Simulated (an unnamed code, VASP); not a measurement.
**Na: VASP beside the unnamed code**

File INCAR:

```
PREC = Accurate
ENCUT = 520
EDIFF = 1E-6
ISMEAR = 0
SIGMA = 0.15
LREAL = F
LASPH = T
NELM = 60
ALGO = Fast
ISIF = 2
LWAVE = F
LCHARG = T
LELF = T
LVHAR = T
NBANDS = 10
```

KPOINTS

```
regular mesh
0
Gamma
  18 18 18
```

File POSCAR:

```
Na
1.0
   -1.9299434900      1.7901289884      2.5420818476
    1.7901289884     -1.9299434900      2.5420818476
    1.8303795064      1.8303795064     -2.6416458312
Na
1
Direct
    0.0000000000      0.0000000000      0.0000000000
```

Input for the unnamed code:

```yaml
crystal:
  lattice:
    - [-1.92994349, 1.7901289884, 2.5420818476]
    - [1.7901289884, -1.92994349, 2.5420818476]
    - [1.8303795064, 1.8303795064, -2.6416458312]
  atoms:
    - { symbol: Na, position: [0.0, 0.0, 0.0] }
basis:
  ecutwfc: 520.0
kpoints:
  mp_grid: { grid: [18, 18, 18] }
hamiltonian:
  xc: lda
  pseudopotentials: { kind: paw }
scf:
  occupations: { method: gaussian, width: 0.15 }
output:
  forces: true
  stress: true
  eigenvalues: true
```

Change from the starting cell: equal engineering shear yz, xz and xy -0.0550, equal normal strain along x, y and z +0.0000.

Alike in both runs: task single point; functional LDA; k mesh 18 × 18 × 18; occupations gaussian, width 0.15 eV; no spin polarisation.

|  | VASP | unnamed code |
| --- | --- | --- |
| version | VASP 6.6.1 | unnamed code |
| potentials or method | VASP PAW LDA potentials, release 64 (Na_pv) | scalar-relativistic, plane waves, PAW |
| plane-wave cutoff (eV) | 520 | 520 |
| valence electrons in the cell | 7 | 9 |

```csv
,VASP,unnamed code,unnamed code less VASP
gap on the k mesh at the Fermi level (eV),none,none,-
pressure (GPa),-0.1,0.1,+0.14
"traceless stress, the component that is largest in VASP (GPa)",0.45,0.45,-0.002
```

LDA's correlation is that of Perdew and Zunger in VASP and of Perdew and Wang (1992) in the unnamed code. A gap of «none» marks a metal or a gap that the smearing closes. VASP's potentials hold 7 valence electrons a cell and the unnamed code's 9, so a difference there can come from the potentials and not from the codes.

Run times:

- unnamed code: 50 s of wall time on 1 thread of an Arm Neoverse N1, started by `dft run input.yaml --threads 1 --pin off --max-ram 2048MiB --backend cpu --events-out ev --progress --plain --runs-dir out`.

Each time is that of a single run on a shared host, so it is rough. A run may also have computed things that aren't shown. The unnamed code was a development build. These times show the scale of the cost.
